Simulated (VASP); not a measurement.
Set up this calculation in VASP 6.6.1, as the native input.

| Quantity | Value |
| --- | --- |
| Task | single point |
| Functional | PBE |
| Potentials or basis | VASP PAW PBE potentials, release 64 (Si, Ni) |
| Cutoff | 520 eV |
| k mesh | 15 × 15 × 1 |
| Occupations | methfessel-paxton, width 0.1 eV |
| Spin | no spin polarisation |
| Dipole correction | yes |
| Further INCAR settings | ALGO = Normal; EDIFF = 1e-06; NBANDS = 27; NELMDL = -8 |

The structure of Si2Ni lies in POSCAR:

```
Si2Ni
1.0
    3.9524619085      0.0000000000      0.0000000000
   -1.9762309542      3.4229324203      0.0000000000
    0.0000000000      0.0000000000     28.5010984100
Si Ni
4 2
Direct
    1.0000000000      0.0000000000      0.6290872214
    0.3333333333      0.6666666667      0.6777101844
    0.6666666667      0.3333333333      0.7355848758
    1.0000000000      0.0000000000      0.7826780359
    0.6666666667      0.3333333333      0.6524942544
    0.3333333333      0.6666666667      0.7584382110
```

These files were run (other wordings do the same):

INCAR

```
SYSTEM = Si2Ni
PREC = Accurate
ENCUT = 520
EDIFF = 1E-6
ISMEAR = 1
SIGMA = 0.1
LREAL = .FALSE.
LASPH = .TRUE.
NELM = 120
ALGO = Normal
ISIF = 2
LWAVE = .FALSE.
LCHARG = .FALSE.
LDIPOL = .TRUE.
IDIPOL = 3
DIPOL = 0.5 0.5 0.706
GGA = PE
NBANDS = 27
GGA_COMPAT = .FALSE.
NELMDL = -8
```

KPOINTS

```
Automatic mesh
0
G
  15 15 1
  0 0 0
```

Potentials or basis: VASP PAW PBE potentials, release 64 (Si, Ni).

Launch:

```console
$ cat potpaw_PBE.64/Si/POTCAR potpaw_PBE.64/Ni/POTCAR > POTCAR
$ mpirun -np 1 vasp_std > vasp.out
```

It gave:

The largest force is 0.501 eV/Å and the band gap on the k mesh is zero (bands 18 and 19 overlap by 1.85 eV).

It took 13 min on 1 thread of AMD EPYC (Zen 4), on a shared host, peak memory 0.55 GiB.
